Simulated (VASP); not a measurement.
# Pt (Fm-3m) in VASP: single point with r2SCAN+rVV10

Aim: the single point of Pt with r2SCAN+rVV10.

All numbers are computed with VASP 6.6.1; they aren't measurements. Logs are shortened: lines on timing, memory, paths and dates and some standing lists are left out, and cuts for length are marked.

### Step 1. The cell of the first run

Symmetry: Fm-3m, No. 225, cubic system. The conventional cell has a = 3.925 Å, b = 3.925 Å, c = 3.925 Å, α = 90.00°, β = 90.00°, γ = 90.00°. Within 3.7 Å of Pt (site symmetry m-3m) lie 12 Pt at 2.78 Å.

### Step 2. Single point, r2SCAN+rVV10

Contents of POSCAR:

```
Pt
1.0
    0.0000000000      1.9623920487      1.9623920487
    1.9623920487      0.0000000000      1.9623920487
    1.9623920487      1.9623920487      0.0000000000
Pt
1
Direct
    0.0000000000      0.0000000000      0.0000000000
```

Contents of INCAR.step1:

```
SYSTEM = Pt
ALGO = Normal
EDIFF = 1E-5
ENCUT = 630
GGA = PE
GGA_COMPAT = .False.
ISMEAR = 0
LASPH = .True.
LCHARG = .False.
LREAL = .False.
LWAVE = .True.
NBANDS = 15
NELM = 120
PREC = Accurate
SIGMA = 0.1
```

Contents of INCAR.step2:

```
SYSTEM = Pt
ALGO = Normal
BPARAM = 11.95
CPARAM = 0.0093
EDIFF = 1E-6
ENCUT = 630
GGA_COMPAT = .False.
ISIF = 2
ISMEAR = 0
ISTART = 1
IVDW_NL = 2
LASPH = .True.
LCHARG = .False.
LMIXTAU = .True.
LREAL = .False.
LUSE_VDW = .True.
LWAVE = .False.
METAGGA = R2SCAN
NBANDS = 15
NELM = 120
PREC = Accurate
SIGMA = 0.1
```

Contents of KPOINTS:

```
k-points
0
Gamma
  18 18 18
  0 0 0
```

Potentials or basis: VASP PAW PBE potentials, release 64 (Pt_sv_GW).

The run is started by

```
$ cat potpaw_PBE.64/Pt_sv_GW/POTCAR > POTCAR
$ cp INCAR.step1 INCAR
$ mpirun -np 1 vasp_std > vasp.out
$ cp INCAR.step2 INCAR
$ mpirun -np 1 vasp_std > vasp.out
```

OUTCAR:

```text
SYSTEM = Pt
   BPARAM = 11.95
   EDIFF = 1E-6
   ENCUT = 630
   ISIF = 2
   ISMEAR = 0
   ISTART = 1
   IVDW_NL = 2
   LASPH = .True.
   LREAL = .False.
   METAGGA = R2SCAN
   NELM = 120
   PREC = Accurate

 ion  position               nearest neighbor table
   1  0.000  0.000  0.000-

  LATTYP: Found a face centered cubic cell.
 ALAT       =     3.9247840974

  Lattice vectors:

 A1 = (   0.0000000000,   1.9623920487,   1.9623920487)
 A2 = (   1.9623920487,   0.0000000000,   1.9623920487)
 A3 = (   1.9623920487,   1.9623920487,   0.0000000000)

Analysis of symmetry for initial positions (statically):
=====================================================================
 Subroutine PRICEL returns:
 Original cell was already a primitive cell.

 Routine SETGRP: Setting up the symmetry group for a
 face centered cubic supercell.

 Subroutine GETGRP returns: Found 48 space group operations
 (whereof 48 operations were pure point group operations)
 out of a pool of 48 trial point group operations.

The static configuration has the point symmetry O_h .

Analysis of symmetry for dynamics (positions and initial velocities):
=====================================================================
 Subroutine PRICEL returns:
 Original cell was already a primitive cell.

 Routine SETGRP: Setting up the symmetry group for a
 face centered cubic supercell.

 Subroutine GETGRP returns: Found 48 space group operations
 (whereof 48 operations were pure point group operations)
 out of a pool of 48 trial point group operations.

The dynamic configuration has the point symmetry O_h .

 Subroutine INISYM returns: Found 48 space group operations
 (whereof 48 operations are pure point group operations),
 and found     1 'primitive' translations

----------------------------------------------------------------------------------------

                                     Primitive cell

  volume of cell :      15.1143

  direct lattice vectors                    reciprocal lattice vectors
     0.000000000  1.962392049  1.962392049    -0.254791085  0.254791085  0.254791085
     1.962392049  0.000000000  1.962392049     0.254791085 -0.254791085  0.254791085
     1.962392049  1.962392049  0.000000000     0.254791085  0.254791085 -0.254791085

  length of vectors
     2.775241450  2.775241450  2.775241450     0.441311105  0.441311105  0.441311105

  position of ions in fractional coordinates (direct lattice)
     0.000000000  0.000000000  0.000000000

  ion indices of the primitive-cell ions
   primitive index   ion index
                 1           1

----------------------------------------------------------------------------------------

 KPOINTS: k-points

Automatic generation of k-mesh.
 Grid dimensions read from file:
 generate k-points for:   18   18   18

 Generating k-lattice:

  Cartesian coordinates                     Fractional coordinates (reciprocal lattice)
    -0.014155060  0.014155060  0.014155060     0.055555556  0.000000000  0.000000000
     0.014155060 -0.014155060  0.014155060     0.000000000  0.055555556  0.000000000
     0.014155060  0.014155060 -0.014155060     0.000000000  0.000000000  0.055555556

  Length of vectors
     0.024517284  0.024517284  0.024517284

  Shift w.r.t. Gamma in fractional coordinates (k-lattice)
     0.000000000  0.000000000  0.000000000

 Subroutine IBZKPT returns following result:
 ===========================================

 Found    195 irreducible k-points:

 Following reciprocal coordinates:
            Coordinates               Weight
  0.000000  0.000000  0.000000      1.000000
  0.055556  0.000000  0.000000      8.000000
  0.111111  0.000000  0.000000      8.000000
  0.166667  0.000000  0.000000      8.000000
  0.222222  0.000000  0.000000      8.000000
  0.277778  0.000000  0.000000      8.000000
[... 16 lines left out ...]
 -0.277778  0.055556  0.000000     24.000000
 -0.222222  0.055556  0.000000     24.000000
 [... further k-points ...]
   k-points           NKPTS =    195   k-points in BZ     NKDIM =    195   number of bands    NBANDS=     15
   number of dos      NEDOS =    301   number of ions     NIONS =      1
   total plane-waves  NPLWV =  13824
   dimension x,y,z NGX =    24 NGY =   24 NGZ =   24
   dimension x,y,z NGXF=    48 NGYF=   48 NGZF=   48
   ions per type =               1
   NGX,Y,Z   is equivalent  to a cutoff of  14.38, 14.38, 14.38 a.u.
   NGXF,Y,Z  is equivalent  to a cutoff of  28.75, 28.75, 28.75 a.u.
 SYSTEM =  Pt
   PREC   = accura    normal or accurate (medium, high low for compatibility)
   ISTART =      1    job   : 0-new  1-cont  2-samecut
   ICHARG =      0    charge: 1-file 2-atom 10-const
   ISPIN  =      1    spin polarized calculation?
   LNONCOLLINEAR =      F non collinear calculations
   LSORBIT =      F    spin-orbit coupling
   LASPH  =      T    aspherical Exc in radial PAW
   ENCUT  =  630.0 eV  46.30 Ry    6.80 a.u.   5.68  5.68  5.68*2*pi/ulx,y,z
   NELM   =    120;   NELMIN=  2; NELMDL=  0     # of ELM steps
   EDIFF  = 0.1E-05   stopping-criterion for ELM
   LREAL  =      F    real-space projection
   EDIFFG = 0.1E-04   stopping-criterion for IOM
   NSW    =      0    number of steps for IOM
   IBRION =     -1    ionic relax: 0-MD 1-quasi-New 2-CG
   NFREE  =      0    steps in history (QN), initial steepest desc. (CG)
   ISIF   =      2    stress and relaxation
   ISYM   =      2    0-nonsym 1-usesym 2-fastsym
   POTIM  = 0.5000    time-step for ionic-motion
   TEBEG  =    0.0;   TEEND  =   0.0 temperature during run
   PSTRESS=    0.0 pullay stress
   NELECT =      18.0000    total number of electrons
   NUPDOWN=      -1.0000    fix difference up-down
   EMIN   =  10.00;   EMAX   =-10.00  energy-range for DOS
   EFERMI =   0.00;   METHOD = LEGACY
   ISMEAR =     0;   SIGMA  =   0.10  broadening in eV -4-tet -1-fermi 0-gaus
   EFERMI_NEDOS =   21; number of points for ismear=-14 and -15
   IALGO  =     38    algorithm
   IMIX   =      4    mixing-type and parameters
     AMIX     =   0.40;   BMIX     =  1.00
     AMIX_MAG =   1.60;   BMIX_MAG =  1.00
  volume/ion in A,a.u.               =      15.11       102.00
  Fermi-wavevector in a.u.,A,eV,Ry     =   1.735281  3.279206 40.969880  3.011201
  Thomas-Fermi vector in A             =   2.808917
   LORBIT       =      0    0 simple, 1 ext, 2 COOP (PROOUT), +10 PAW based schemes
   METAGGA = R2SCAN    functional components
   LHFCALC =     F    Hartree Fock is set to
   AEXX    =    0.0000 exact exchange contribution
   IVDW_NL    =     2    kernel type
   BPARAM     =11.9500
   IVDW    =     0    specifies the selected vdW correction
   LEPSILON=     F    determine dielectric tensor
   LRPA    =     F    only Hartree local field effects (RPA)
 non-spin polarized calculation
 Gauss-broadening in eV      SIGMA  =   0.10
  energy-cutoff  :      630.00
  volume of cell :       15.11
 maximum number of plane-waves:       556
   NGX = 11   NGY = 11   NGZ = 11

 number of electron      18.0000001 magnetization

 Free energy of the ion-electron system (eV)
  ---------------------------------------------------
  ext. energy  EPLUGINS =         0.00000000
  ---------------------------------------------------
  free energy    TOTEN  =       -51.06160990 eV

  energy without entropy =      -51.05147448  energy(sigma->0) =      -51.05654219

 E-fermi :  10.4350     XC(G=0): -15.2933

 val. band max:       10.4335427989   @ k =   0.4444   0.1111   0.0000
 cond. band min:      10.4350562210   @ k =  -0.2778   0.3889   0.1667
 fundamental gap:      0.0015134221
 Fermi energy:        10.4349919943

 k-point     1 :       0.0000    0.0000    0.0000
  band No.  band energies     occupation
      1     -90.2469      2.00000
      2     -43.5933      2.00000
      3     -43.5933      2.00000
      4     -43.5933      2.00000
      5      -0.0303      2.00000
      6       6.5295      2.00000
      7       6.5295      2.00000
      8       6.5295      2.00000
      9       8.6856      2.00000
     10       8.6856      2.00000
     11      25.7840      0.00000
     12      30.9308      0.00000
     13      30.9308      0.00000
     14      30.9308      0.00000
     15      36.8930      0.00000

 k-point     2 :       0.0556    0.0000    0.0000
  band No.  band energies     occupation
      1     -90.2456      2.00000
      2     -43.6088      2.00000
      3     -43.5955      2.00000
      4     -43.5955      2.00000
      5       0.0998      2.00000
      6       6.4719      2.00000
      7       6.5812      2.00000
      8       6.5812      2.00000
      9       8.6570      2.00000
     10       8.6570      2.00000
     11      25.9842      0.00000
     12      30.2785      0.00000
     13      31.1278      0.00000
     14      31.1278      0.00000
     15      37.6170      0.00000

 k-point     3 :       0.1111    0.0000    0.0000
  band No.  band energies     occupation
      1     -90.2424      2.00000
      2     -43.6535      2.00000
      3     -43.6019      2.00000
      4     -43.6019      2.00000
      5       0.4779      2.00000
      6       6.3244      2.00000
      7       6.7158      2.00000
      8       6.7158      2.00000
      9       8.5969      2.00000
     10       8.5969      2.00000
     11      26.5289      0.00000
     12      28.8710      0.00000
     13      31.7014      0.00000
     14      31.7014      0.00000
     15      38.3076      0.00000

 k-point     4 :       0.1667    0.0000    0.0000
  band No.  band energies     occupation
      1     -90.2375      2.00000
      2     -43.7216      2.00000
      3     -43.6116      2.00000
      4     -43.6116      2.00000
      5       1.0605      2.00000
      6       6.1627      2.00000
      7       6.8645      2.00000
      8       6.8645      2.00000
      9       8.5862      2.00000
     10       8.5862      2.00000
     11      27.1349      0.00000
     12      27.3146      0.00000
     13      32.5943      0.00000
     14      32.5943      0.00000
     15      36.5453      0.00000
[... 307 lines left out ...]
 k-point    22 :      -0.3333    0.0556    0.0000
  band No.  band energies     occupation
      1     -90.2165      2.00000
      2     -43.9946      2.00000
      3     -43.6683      2.00000
      4     -43.6483      2.00000
      5       2.9199      2.00000
      6       6.6047      2.00000
      7       6.7166      2.00000
      8       7.2760      2.00000
      9       9.4430      2.00000
     10      10.2192      1.99772
     11      20.6459      0.00000
     12      26.5599      0.00000
     13      30.9467      0.00000
     14      32.9743      0.00000
     15      36.3258      0.00000

 k-point    23 :      -0.2778    0.0556    0.0000
  band No.  band energies     occupation
      1     -90.2222      2.00000
      2     -43.9194      2.00000
      3     -43.6577      2.00000
      4     -43.6357      2.00000
      5       2.6427      2.00000
      6       6.4042      2.00000
      7       6.8066      2.00000
      8       6.8717      2.00000
      9       8.9266      2.00000
     10       9.6842      2.00000
     11      22.8329      0.00000
     12      27.2667      0.00000
     13      31.9095      0.00000
     14      34.6716      0.00000
     15      34.8509      0.00000

 k-point    24 :      -0.2222    0.0556    0.0000
  band No.  band energies     occupation
      1     -90.2287      2.00000
      2     -43.8352      2.00000
      3     -43.6446      2.00000
      4     -43.6228      2.00000
      5       2.0872      2.00000
      6       6.0427      2.00000
      7       6.9214      2.00000
      8       6.9885      2.00000
      9       8.5118      2.00000
     10       9.2159      2.00000
     11      24.8793      0.00000
     12      27.7599      0.00000
     13      32.4373      0.00000
     14      33.9496      0.00000
     15      35.1802      0.00000

 [... further k-points ...]
[... 5 lines left out ...]
  --------------------------------------------------------------------------------------
  -------------------------------------------------------------------------------------
  Total       -0.0003133     -0.0003133     -0.0003133     -0.0000000      0.0000000      0.0000000
  in kB       -0.0332117     -0.0332117     -0.0332117     -0.0000000      0.0000000      0.0000000
  external PRESSURE =      -0.0332117 kB  Pullay stress =       0.0000000 kB

 VOLUME and BASIS-vectors are now :
 -----------------------------------------------------------------------------
  energy-cutoff  :      630.00
  volume of cell :       15.11
      direct lattice vectors                 reciprocal lattice vectors
     0.000000000  1.962392049  1.962392049    -0.254791085  0.254791085  0.254791085
     1.962392049  0.000000000  1.962392049     0.254791085 -0.254791085  0.254791085
     1.962392049  1.962392049  0.000000000     0.254791085  0.254791085 -0.254791085

 POSITION                                       TOTAL-FORCE (eV/Angst)
 -----------------------------------------------------------------------------------
      0.00000      0.00000      0.00000        -0.000000     -0.000000     -0.000000
 -----------------------------------------------------------------------------------
    total drift:                                0.000000      0.000000      0.000000

  FREE ENERGIE OF THE ION-ELECTRON SYSTEM (eV)
  ---------------------------------------------------
  free  energy   TOTEN  =       -51.0616098993 eV

  energy  without entropy=      -51.0514744764  energy(sigma->0) =      -51.05654219
```

Run time: 1.9 min. Hardware: 1 thread of Intel Xeon Platinum 8488C (Sapphire Rapids), shared host; peak memory 0.27 GiB.

Results:

```yaml
Free_energy: -51.0616 eV
Pressure: 0.0 GPa
Band_gap_on_the_k_mesh: zero (bands 9 and 10 overlap by 2.37 eV)
```

Levels at points of the mesh, in eV from the Fermi level:
| k point | band 7 | band 8 | band 9 | band 10 | band 11 | band 12 |
| --- | --- | --- | --- | --- | --- | --- |
| (0.00, 0.00, 0.00) | -3.91 | -3.91 | -1.75 | -1.75 | 15.35 | 20.50 |
| (0.50, 0.00, 0.00) | -4.00 | -0.29 | 0.02 | 0.02 | 6.15 | 15.01 |
| (0.50, 0.50, 0.00) | -0.06 | 0.52 | 0.52 | 1.95 | 9.34 | 11.99 |

Caveat: the PAW data sets were made with another functional, which shifts forces and pressure a little; spin-orbit coupling is left out, which moves the levels of the heavy elements.
